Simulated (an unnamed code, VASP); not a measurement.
Given: the input of a run of the unnamed code on BiS.

The input input.yaml:

```yaml
crystal:
  lattice:
    - [4.00294434, 0.0, 0.0]
    - [0.0, 4.00294434, 0.0]
    - [0.0, 0.0, 4.00294434]
  atoms:
    - { symbol: Bi, position: [0.5, 0.5, 0.5] }
    - { symbol: S, position: [0.0, 0.0, 0.0] }
hamiltonian:
  xc: pbe
  pseudopotentials: { kind: paw }
  dispersion: d4
kpoints:
  mp_grid: { grid: [7, 7, 7] }
scf:
  occupations: { method: fermi_dirac, width: 0.05 }
output:
  forces: true
  stress: true
  eigenvalues: true
relax:
  f_tol: 0.01
  max_steps: 40
  cell: { stress_tol: 0.05 }
```

Potentials or basis: unnamed-code PAW.

Launch:

```sh
$ dft run input.yaml --threads 2 --pin off --max-ram 5632MiB --backend cpu --events-out ev --progress --plain --runs-dir out
```

Set up the same calculation for VASP 6.6.1. Potentials there: VASP PAW PBE potentials, release 64 (Bi_d, S).

As run (the cutoff follows the program's own potentials):

INCAR

```
PREC = Accurate ; ENCUT = 600
EDIFF = 1E-7 ; ISMEAR = -1
SIGMA = 0.05 ; LREAL = False
LASPH = True ; NELM = 60
ALGO = Normal ; ISIF = 3
LWAVE = False ; LCHARG = False
GGA = PE ; IVDW = 13
IBRION = 2 ; NSW = 60
EDIFFG = -0.01
```

Contents of KPOINTS:

```
Automatic mesh
0
Gamma
  7 7 7
```

File POSCAR:

```
BiS
1.0
    4.0029443400      0.0000000000      0.0000000000
    0.0000000000      4.0029443400      0.0000000000
    0.0000000000      0.0000000000      4.0029443400
Bi S
1 1
Direct
    0.5000000000      0.5000000000      0.5000000000
    0.0000000000      0.0000000000      0.0000000000
```

Potentials or basis: VASP PAW PBE potentials, release 64 (Bi_d, S).

Launch:

```console
$ cat potpaw_PBE.64/Bi_d/POTCAR potpaw_PBE.64/S/POTCAR > POTCAR
$ mpirun -np 1 vasp_std > vasp.out
```

Both were run:

|  | VASP | unnamed code | unnamed code less VASP |
| --- | --- | --- | --- |
| gap on the k mesh at the Fermi level, each at its own relaxed structure (eV) | none | none | - |
| relaxed volume (Å³/atom) | 22.31 | 22.32 | +0.008 |
| relaxed cell length with the largest relative difference (Å) | 3.547 | 3.547 | +0.0004 |

A gap of «none» marks a metal or a gap that the smearing closes.

Spin-orbit coupling is off throughout. Noted on VASP's run: the volume moved by over 15 %. Noted on the unnamed code's run: the volume moved by over 15 %; the plane-wave basis is chosen anew once the cell has moved, so the energies of steps on either side of that aren't comparable.

Run times:

|  | unnamed code | VASP |
| --- | --- | --- |
| wall time | 2.3 s | not given |
| run on | 2 threads | 1 core |
| processor | AMD EPYC 9R45 (Zen 5) | AMD EPYC 7R13 |
| launch command | `dft run input.yaml --threads 2 --pin off --max-ram 5632MiB --backend cpu --events-out ev --progress --plain --runs-dir out` | `mpirun -np 1 vasp_std > vasp.out` |

Each time is that of a single run on a host shared with other jobs, which can slow it. The unnamed code's time covers its whole relaxation, of 6 steps. The unnamed code was a development build. These times show the scale of the cost.
